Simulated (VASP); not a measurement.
A run of VASP 6.6.1 is set up as follows.

The input INCAR:

```
  ALGO = Normal
  EDIFF = 1E-7
  ENCUT = 520
  GGA = PS
  ISIF = 2
  ISMEAR = -1
  LASPH = T
  LCHARG = F
  LDAU = T
  LDAUJ = 0 0
  LDAUL = 2 -1
  LDAUPRINT = 1
  LDAUTYPE = 2
  LDAUU = 4 0
  LMAXMIX = 4
  LREAL = F
  LWAVE = F
  NBANDS = 26
  NELM = 150
  PREC = Accurate
  SIGMA = 0.05
```

KPOINTS

```
k-points
0
Gamma
  11 11 11
```

File POSCAR:

```
NbP
1.0
   -1.6628542756      1.6628542756      5.6770006888
    1.6628542756     -1.6628542756      5.6770006888
    1.6628542756      1.6628542756     -5.6770006888
Nb P
2 2
Direct
    0.2500410763      0.7500410763      0.5000000000
    0.5000410763      0.5000410763      0.0000000000
    0.8325874937      0.3325874937      0.5000000000
    0.0825874937      0.0825874937      0.0000000000
```

Potentials or basis: VASP PAW PBE potentials, release 64 (Nb_sv, P).

Command:

```bash
$ cat potpaw_PBE.64/Nb_sv/POTCAR potpaw_PBE.64/P/POTCAR > POTCAR
$ mpirun -np 1 vasp_std > vasp.out
```

Task: Estimate the largest force.

Result: 0.004 eV/Å.

Task: Estimate the band gap on the k mesh.

Result: Zero (bands 18 and 19 overlap by 0.01 eV).

Stress tensor (GPa, compression positive):
```
4.79 0.00 0.00
0.00 4.79 0.00
0.00 0.00 3.89
```

Caveat: the cell stands under pressure; the PAW data sets were made with another functional, which shifts forces and pressure a little; U without spin polarisation on a metal has little footing; the U is typed as a test and isn't derived for this compound.

Time and hardware: the PBEsol+U single point behind this (4 atoms in its input) took 8 min on one MPI rank of AMD EPYC 7R13 (Zen 3). The host was shared with other jobs.
